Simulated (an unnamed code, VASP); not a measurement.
## One calculation of ZnGeP2, two programs

```xyz
8
Lattice="-2.6958 2.6958 5.3114 2.6958 -2.6958 5.3114 2.6958 2.6958 -5.3114" Properties=species:S:1:pos:R:3 pbc="T T T"
Zn    0.0000    0.0000    0.0000
Zn    0.0000    2.6958    2.6557
Ge    0.0000    0.0000    5.3114
Ge    2.6958    0.0000    2.6557
P     1.3706    1.3479    1.3279
P     1.3479    4.0210   -1.3279
P     1.3252    1.3479    6.6393
P     1.3479   -1.3252    3.9836
```

Alike in both runs: task single point; functional r2SCAN; k mesh 6 × 6 × 6; no spin polarisation.

|  | VASP | unnamed code |
| --- | --- | --- |
| version | VASP 6.6.1 | unnamed code |
| potentials or method | VASP PAW PBE potentials, release 64 (Zn, Ge_d, P) | plane waves, PAW |
| plane-wave cutoff (eV) | 550 | 500 |
| occupations | gaussian, width 0.01 eV | fixed |
| valence electrons in the cell | 72 | 72 |

The unnamed code gave:

* gap on the k mesh at the Fermi level (eV): 1.48
* pressure (GPa): 2.8
* rms of the force components (eV/Å): 0.024

Estimate VASP's values.

gap on the k mesh at the Fermi level (eV): 1.49; pressure (GPa): 2.7; rms of the force components (eV/Å): 0.019.

VASP's potentials were made for PBE, not for r2SCAN. Atom by atom the forces differ by 0.006 eV/Å (rms over components).

Cost of the runs:

|  | VASP | unnamed code |
| --- | --- | --- |
| wall time | not given | 21 s |
| run on | 1 core | 2 threads |
| processor | AMD EPYC 9R45 (Zen 5) | Arm Neoverse V1 |
| launch command | `mpirun -np 1 vasp_std > vasp.out` | `dft run input.yaml --threads 2 --pin off --max-ram 3686MiB --backend cpu --events-out ev --progress --plain --runs-dir out` |

Each time is that of a single run on a shared host, so it is rough. A time includes anything else that the run computed. The unnamed code was a development build. These times show the scale of the cost.
